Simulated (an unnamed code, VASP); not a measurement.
## BAs: VASP beside the unnamed code

The input INCAR:

```
SYSTEM = BAs
  PREC = Accurate
  ENCUT = 500
  EDIFF = 1E-6
  ISMEAR = 0
  SIGMA = 0.02
  LREAL = .False.
  LASPH = .True.
  NELM = 120
  ALGO = Normal
  ISIF = 2
  LWAVE = .False.
  LCHARG = .False.
  GGA = CA
  NBANDS = 11
  GGA_COMPAT = .False.
```

Contents of KPOINTS:

```
Automatic mesh
0
Gamma
  10 10 10
  0 0 0
```

Contents of POSCAR:

```
BAs
1.0
    0.0000000000      2.3659693683      2.3659693683
    2.3659693683      0.0000000000      2.3659693683
    2.3659693683      2.3659693683      0.0000000000
B As
1 1
Direct
    0.0000000000      0.0000000000      0.0000000000
    0.2500000000      0.2500000000      0.2500000000
```

Input for the unnamed code:

```yaml
crystal:
  lattice:
    - [0.0, 2.3659693683, 2.3659693683]
    - [2.3659693683, 0.0, 2.3659693683]
    - [2.3659693683, 2.3659693683, 0.0]
  atoms:
    - { symbol: B, position: [0.0, 0.0, 0.0] }
    - { symbol: As, position: [0.25, 0.25, 0.25] }
basis:
  ecutwfc: 420
kpoints:
  mp_grid: { grid: [10, 10, 10] }
  band_path:
    path:
      - [[0.0, 0.0, 0.0], [-0.5, -0.5, 0.0], [-0.375, -0.375, 0.25]]
      - [[-0.375, 0.0, 0.375], [0.0, 0.0, 0.0], [0.0, 0.0, 0.5], [-0.5, -0.25, 0.25], [-0.5, -0.5, 0.0]]
    npoints: 10
hamiltonian:
  xc: lda
  pseudopotentials: { kind: paw, paw: { folder: soft_1 } }
scf:
  occupations: { method: gaussian, width: 0.02 }
  n_extra_bands: 7
output:
  forces: true
  stress: true
  eigenvalues: true
  write_density: true
  write_potential: true
  elf: true
  volumetric_format: npy
```

Alike in both runs: task single point; functional LDA; k mesh 10 × 10 × 10; occupations gaussian, width 0.02 eV; no spin polarisation.

```csv
,VASP,unnamed code
version,VASP 6.6.1,unnamed code
potentials or method,"VASP PAW LDA potentials, release 64 (B, As), cutoff 500 eV","scalar-relativistic, plane waves, PAW"
valence electrons in the cell,8,18
```

|  | VASP | unnamed code | unnamed code less VASP |
| --- | --- | --- | --- |
| gap on the k mesh at the Fermi level (eV) | 1.10 | 1.11 | +0.009 |
| least direct gap on the mesh (eV) | 3.29 | 3.29 | +0.003 |
| pressure (GPa) | 1.0 | 0.0 | -1.00 |

LDA's correlation is that of Perdew and Zunger in VASP and of Perdew and Wang (1992) in the unnamed code. VASP's potentials hold 8 valence electrons a cell and the unnamed code's 18, so a difference there can come from the potentials and not from the codes.

How long it took:

|  | VASP | unnamed code |
| --- | --- | --- |
| wall time | not given | 1.3 s |
| run on | 1 core | 2 threads |
| processor | Intel Xeon 8259CL | AMD EPYC 7R13 (Zen 3) |
| launch command | `mpirun -np 1 vasp_std > vasp.out` | `dft run input.yaml --threads 2 --pin off --max-ram 32768MiB --backend cpu --events-out ev --progress --plain --runs-dir out` |

Each run was timed once on a shared host, so it is rough. A run may also have computed things that aren't shown. The unnamed code was a development build. These times show the scale of the cost.
